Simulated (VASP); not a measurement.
# BN (P6_3mc) in VASP: single point with r2SCAN

Aim: the single point of BN with r2SCAN.

All numbers are computed with VASP 6.6.1; they aren't measurements. Logs are shortened: lines on timing, memory, paths and dates and some standing lists are left out, and cuts for length are marked.

## (1) The cell of the first run

Symmetry: P6_3mc, No. 186, hexagonal system. Conventional cell: a = 2.544 Å, b = 2.544 Å, c = 4.208 Å, α = 90.00°, β = 90.00°, γ = 120.00°. B (site symmetry 3m) has 4 N at 1.56 to 1.58 Å within 2.1 Å. Within 2.1 Å of N (site symmetry 3m) lie 4 B at 1.56 to 1.58 Å.

## (2) Single point, r2SCAN

Contents of POSCAR:

```
BN
1.0
    2.5439499968      0.0000000000      0.0000000000
   -1.2719749984      2.2031253232      0.0000000000
    0.0000000000      0.0000000000      4.2078153299
B N
2 2
Direct
    0.3333333333      0.6666666667      0.0002034648
    0.6666666667      0.3333333333      0.5002034648
    0.3333333333      0.6666666667      0.3747965352
    0.6666666667      0.3333333333      0.8747965352
```

Contents of INCAR.step1:

```
SYSTEM = BN
PREC = Accurate ; ENCUT = 1460
ISMEAR = 0 ; SIGMA = 0.01
LREAL = .FALSE. ; LASPH = .TRUE.
NELM = 120 ; NBANDS = 16
GGA = PE ; ALGO = Normal
EDIFF = 1E-5 ; LWAVE = .TRUE.
LCHARG = .FALSE. ; GGA_COMPAT = .FALSE.
```

Contents of INCAR.step2:

```
SYSTEM = BN
PREC = Accurate ; ENCUT = 1460
EDIFF = 1E-6 ; ISMEAR = 0
SIGMA = 0.01 ; LREAL = .FALSE.
LASPH = .TRUE. ; NELM = 120
ALGO = Normal ; ISIF = 2
LWAVE = .FALSE. ; LCHARG = .FALSE.
METAGGA = R2SCAN ; LMIXTAU = .TRUE.
NBANDS = 16 ; ISTART = 1
GGA_COMPAT = .FALSE.
```

Contents of KPOINTS:

```
Automatic mesh
0
G
  9 9 6
  0 0 0
```

Potentials or basis: VASP PAW PBE potentials, release 64 (B_h, N_h).

Command:

```
> cat potpaw_PBE.64/B_h/POTCAR potpaw_PBE.64/N_h/POTCAR > POTCAR
> cp INCAR.step1 INCAR
> mpirun -np 1 vasp_std > vasp.out
> cp INCAR.step2 INCAR
> mpirun -np 1 vasp_std > vasp.out
```

OUTCAR:

```text
SYSTEM = BN
   PREC = Accurate
   ENCUT = 1460
   EDIFF = 1E-6
   ISMEAR = 0
   LREAL = .FALSE.
   LASPH = .TRUE.
   NELM = 120
   ISIF = 2
   METAGGA = R2SCAN
   ISTART = 1

 ion  position               nearest neighbor table
   1  0.333  0.667  0.000-
   2  0.667  0.333  0.500-
   3  0.333  0.667  0.375-
   4  0.667  0.333  0.875-

  LATTYP: Found a hexagonal cell.
 ALAT       =     2.5439499968
 C/A-ratio  =     1.6540479708

  Lattice vectors:

 A1 = (   2.5439499968,   0.0000000000,   0.0000000000)
 A2 = (  -1.2719749984,   2.2031253232,   0.0000000000)
 A3 = (   0.0000000000,   0.0000000000,   4.2078153299)

Analysis of symmetry for initial positions (statically):
=====================================================================
 Subroutine PRICEL returns:
 Original cell was already a primitive cell.

 Routine SETGRP: Setting up the symmetry group for a
 hexagonal supercell.

 Subroutine GETGRP returns: Found 12 space group operations
 (whereof  6 operations were pure point group operations)
 out of a pool of 24 trial point group operations.

The static configuration has the point symmetry C_3v.
 The point group associated with its full space group is C_6v.

Analysis of symmetry for dynamics (positions and initial velocities):
=====================================================================
 Subroutine PRICEL returns:
 Original cell was already a primitive cell.

 Routine SETGRP: Setting up the symmetry group for a
 hexagonal supercell.

 Subroutine GETGRP returns: Found 12 space group operations
 (whereof  6 operations were pure point group operations)
 out of a pool of 24 trial point group operations.

The dynamic configuration has the point symmetry C_3v.
 The point group associated with its full space group is C_6v.

 Subroutine INISYM returns: Found 12 space group operations
 (whereof  6 operations are pure point group operations),
 and found     1 'primitive' translations

----------------------------------------------------------------------------------------

                                     Primitive cell

  volume of cell :      23.5833

  direct lattice vectors                    reciprocal lattice vectors
     2.543949997  0.000000000  0.000000000     0.393089487  0.226950321  0.000000000
    -1.271974998  2.203125323  0.000000000     0.000000000  0.453900643  0.000000000
     0.000000000  0.000000000  4.207815330     0.000000000  0.000000000  0.237653015

  length of vectors
     2.543949997  2.543949997  4.207815330     0.453900643  0.453900643  0.237653015

  position of ions in fractional coordinates (direct lattice)
     0.333333333  0.666666667  0.000203465
     0.666666667  0.333333333  0.500203465
     0.333333333  0.666666667  0.374796535
     0.666666667  0.333333333  0.874796535

  ion indices of the primitive-cell ions
   primitive index   ion index
                 1           1
                 2           2
                 3           3
                 4           4

----------------------------------------------------------------------------------------

 KPOINTS: Automatic mesh

Automatic generation of k-mesh.
 Grid dimensions read from file:
 generate k-points for:    9    9    6

 Generating k-lattice:

  Cartesian coordinates                     Fractional coordinates (reciprocal lattice)
     0.043676610  0.025216702  0.000000000     0.111111111 -0.000000000  0.000000000
     0.000000000  0.050433405  0.000000000     0.000000000  0.111111111  0.000000000
     0.000000000  0.000000000  0.039608836     0.000000000  0.000000000  0.166666667

  Length of vectors
     0.050433405  0.050433405  0.039608836

  Shift w.r.t. Gamma in fractional coordinates (k-lattice)
     0.000000000  0.000000000  0.000000000

 Subroutine IBZKPT returns following result:
 ===========================================

 Found     48 irreducible k-points:

 Following reciprocal coordinates:
            Coordinates               Weight
  0.000000  0.000000  0.000000      1.000000
  0.111111  0.000000  0.000000      6.000000
  0.222222  0.000000  0.000000      6.000000
  0.333333  0.000000  0.000000      6.000000
  0.444444  0.000000  0.000000      6.000000
  0.111111  0.111111  0.000000      6.000000
[... 16 lines left out ...]
  0.333333  0.222222  0.166667     24.000000
  0.333333  0.333333  0.166667      4.000000
 [... further k-points ...]
   k-points           NKPTS =     48   k-points in BZ     NKDIM =     48   number of bands    NBANDS=     16
   number of dos      NEDOS =    301   number of ions     NIONS =      4
   total plane-waves  NPLWV =  55296
   dimension x,y,z NGX =    32 NGY =   32 NGZ =   54
   dimension x,y,z NGXF=    64 NGYF=   64 NGZF=  108
   ions per type =               2   2
   NGX,Y,Z   is equivalent  to a cutoff of  20.91, 20.91, 21.33 a.u.
   NGXF,Y,Z  is equivalent  to a cutoff of  41.82, 41.82, 42.67 a.u.
 SYSTEM =  BN
   PREC   = accura    normal or accurate (medium, high low for compatibility)
   ISTART =      1    job   : 0-new  1-cont  2-samecut
   ICHARG =      0    charge: 1-file 2-atom 10-const
   ISPIN  =      1    spin polarized calculation?
   LNONCOLLINEAR =      F non collinear calculations
   LSORBIT =      F    spin-orbit coupling
   LASPH  =      T    aspherical Exc in radial PAW
   ENCUT  = 1460.0 eV 107.31 Ry   10.36 a.u.   7.93  7.93 13.11*2*pi/ulx,y,z
   NELM   =    120;   NELMIN=  2; NELMDL=  0     # of ELM steps
   EDIFF  = 0.1E-05   stopping-criterion for ELM
   LREAL  =      F    real-space projection
   EDIFFG = 0.1E-04   stopping-criterion for IOM
   NSW    =      0    number of steps for IOM
   IBRION =     -1    ionic relax: 0-MD 1-quasi-New 2-CG
   NFREE  =      0    steps in history (QN), initial steepest desc. (CG)
   ISIF   =      2    stress and relaxation
   ISYM   =      2    0-nonsym 1-usesym 2-fastsym
   POTIM  = 0.5000    time-step for ionic-motion
   TEBEG  =    0.0;   TEEND  =   0.0 temperature during run
   PSTRESS=    0.0 pullay stress
   NELECT =      16.0000    total number of electrons
   NUPDOWN=      -1.0000    fix difference up-down
   EMIN   =  10.00;   EMAX   =-10.00  energy-range for DOS
   EFERMI =   0.00;   METHOD = LEGACY
   ISMEAR =     0;   SIGMA  =   0.01  broadening in eV -4-tet -1-fermi 0-gaus
   EFERMI_NEDOS =   21; number of points for ismear=-14 and -15
   IALGO  =     38    algorithm
   IMIX   =      4    mixing-type and parameters
     AMIX     =   0.40;   BMIX     =  1.00
     AMIX_MAG =   1.60;   BMIX_MAG =  1.00
  volume/ion in A,a.u.               =       5.90        39.79
  Fermi-wavevector in a.u.,A,eV,Ry     =   1.438512  2.718393 28.154745  2.069315
  Thomas-Fermi vector in A             =   2.557470
   LORBIT       =      0    0 simple, 1 ext, 2 COOP (PROOUT), +10 PAW based schemes
   METAGGA = R2SCAN    functional components
   LHFCALC =     F    Hartree Fock is set to
   AEXX    =    0.0000 exact exchange contribution
   IVDW    =     0    specifies the selected vdW correction
   LEPSILON=     F    determine dielectric tensor
   LRPA    =     F    only Hartree local field effects (RPA)
 non-spin polarized calculation
 Gauss-broadening in eV      SIGMA  =   0.01
  energy-cutoff  :     1460.00
  volume of cell :       23.58
 maximum number of plane-waves:      3018
 NGX is ok and might be reduce to    32

 number of electron      16.0000000 magnetization

 Free energy of the ion-electron system (eV)
  ---------------------------------------------------
  ext. energy  EPLUGINS =         0.00000000
  ---------------------------------------------------
  free energy    TOTEN  =       -38.32991816 eV

  energy without entropy =      -38.32991816  energy(sigma->0) =      -38.32991816

 E-fermi :   9.2364     XC(G=0): -13.7556

 val. band max:        9.1106172964   @ k =   0.0000   0.0000   0.0000
 cond. band min:      14.8457225910   @ k =   0.3333   0.3333   0.0000
 fundamental gap:      5.7351052946
 Fermi energy:         9.2363934385

 k-point     1 :       0.0000    0.0000    0.0000
  band No.  band energies     occupation
      1     -12.3739      2.00000
      2      -8.1351      2.00000
      3      -2.2109      2.00000
      4       6.9046      2.00000
      5       6.9046      2.00000
      6       8.8395      2.00000
[... 8 lines left out ...]
     15      21.9005      0.00000
     16      26.5596      0.00000

 k-point     2 :       0.1111    0.0000    0.0000
  band No.  band energies     occupation
      1     -12.0960      2.00000
      2      -7.9243      2.00000
      3      -1.9348      2.00000
      4       5.6763      2.00000
      5       6.4087      2.00000
      6       8.0825      2.00000
[... 8 lines left out ...]
     15      22.7174      0.00000
     16      26.0641      0.00000

 k-point     3 :       0.2222    0.0000    0.0000
  band No.  band energies     occupation
      1     -11.2803      2.00000
      2      -7.3519      2.00000
      3      -1.1277      2.00000
      4       3.0728      2.00000
      5       5.4001      2.00000
      6       5.7956      2.00000
[... 8 lines left out ...]
     15      24.6617      0.00000
     16      25.3346      0.00000

 k-point     4 :       0.3333    0.0000    0.0000
  band No.  band energies     occupation
      1     -10.0033      2.00000
      2      -6.6955      2.00000
      3       0.1181      2.00000
      4       0.5586      2.00000
      5       3.3105      2.00000
      6       4.4963      2.00000
[... 8 lines left out ...]
     15      26.0638      0.00000
     16      26.7767      0.00000
[... 324 lines left out ...]
 k-point    22 :       0.2222    0.2222    0.1667
  band No.  band energies     occupation
      1      -9.1435      2.00000
      2      -6.6884      2.00000
      3       0.2731      2.00000
      4       1.3993      2.00000
      5       2.1677      2.00000
      6       3.3505      2.00000
[... 8 lines left out ...]
     15      25.4022      0.00000
     16      26.6057      0.00000

 k-point    23 :       0.3333    0.2222    0.1667
  band No.  band energies     occupation
      1      -7.8298      2.00000
      2      -6.5667      2.00000
      3      -0.3563      2.00000
      4       0.7618      2.00000
      5       1.8132      2.00000
      6       3.2120      2.00000
[... 8 lines left out ...]
     15      26.2232      0.00000
     16      26.8043      0.00000

 k-point    24 :       0.3333    0.3333    0.1667
  band No.  band energies     occupation
      1      -6.9158      2.00000
      2      -6.9158      2.00000
      3      -0.2355      2.00000
      4       0.9365      2.00000
      5       0.9365      2.00000
      6       3.0697      2.00000
[... 8 lines left out ...]
     15      26.3404      0.00000
     16      26.3404      0.00000

 [... further k-points ...]

------------------------ aborting loop because EDIFF is reached ----------------------------------------

  FORCE on cell =-STRESS in cart. coord.  units (eV):
  Direction    XX          YY          ZZ          XY          YZ          ZX
  --------------------------------------------------------------------------------------
  -------------------------------------------------------------------------------------
  Total       -0.0775942     -0.0775942     -0.0762938      0.0000000      0.0000000      0.0000000
  in kB       -5.2715137     -5.2715137     -5.1831668      0.0000000      0.0000000      0.0000000
  external PRESSURE =      -5.2420648 kB  Pullay stress =       0.0000000 kB

 VOLUME and BASIS-vectors are now :
 -----------------------------------------------------------------------------
  energy-cutoff  :     1460.00
  volume of cell :       23.58
      direct lattice vectors                 reciprocal lattice vectors
     2.543949997  0.000000000  0.000000000     0.393089487  0.226950321  0.000000000
    -1.271974998  2.203125323  0.000000000     0.000000000  0.453900643  0.000000000
     0.000000000  0.000000000  4.207815330     0.000000000  0.000000000  0.237653015

 POSITION                                       TOTAL-FORCE (eV/Angst)
 -----------------------------------------------------------------------------------
     -0.00000      1.46875      0.00086        -0.000000     -0.000000      0.000763
      1.27197      0.73438      2.10476         0.000000      0.000000      0.000763
     -0.00000      1.46875      1.57707         0.000000     -0.000000     -0.000763
      1.27197      0.73438      3.68098        -0.000000      0.000000     -0.000763
 -----------------------------------------------------------------------------------
    total drift:                               -0.000000     -0.000000      0.007361

  FREE ENERGIE OF THE ION-ELECTRON SYSTEM (eV)
  ---------------------------------------------------
  free  energy   TOTEN  =       -38.3299181577 eV

  energy  without entropy=      -38.3299181577  energy(sigma->0) =      -38.32991816
```

Run time: 2.8 min. Hardware: 1 thread of Intel Xeon Platinum 8259CL at 2.50GHz (Skylake/Cascade Lake), shared host; peak memory 0.27 GiB.

Results:

| Item | Value |
| --- | --- |
| Free energy | -38.3299 eV |
| Pressure | -0.5 GPa |
| Band gap on the k mesh | 5.74 eV (least direct gap 8.99 eV) |

Levels at points of the mesh, in eV from the valence-band top:
```csv
k point,band 6,band 7,band 8,band 9,band 10,band 11
"(0.00, 0.00, 0.00)",-0.27,0.00,0.00,9.10,9.10,9.33
"(0.00, 0.00, 0.50)",-1.22,-1.22,-1.22,10.25,10.25,10.71
```

Caveat: the structure was generated, so it needn't be the stable form of BN; the PAW data sets were made with another functional, which shifts forces and pressure a little.
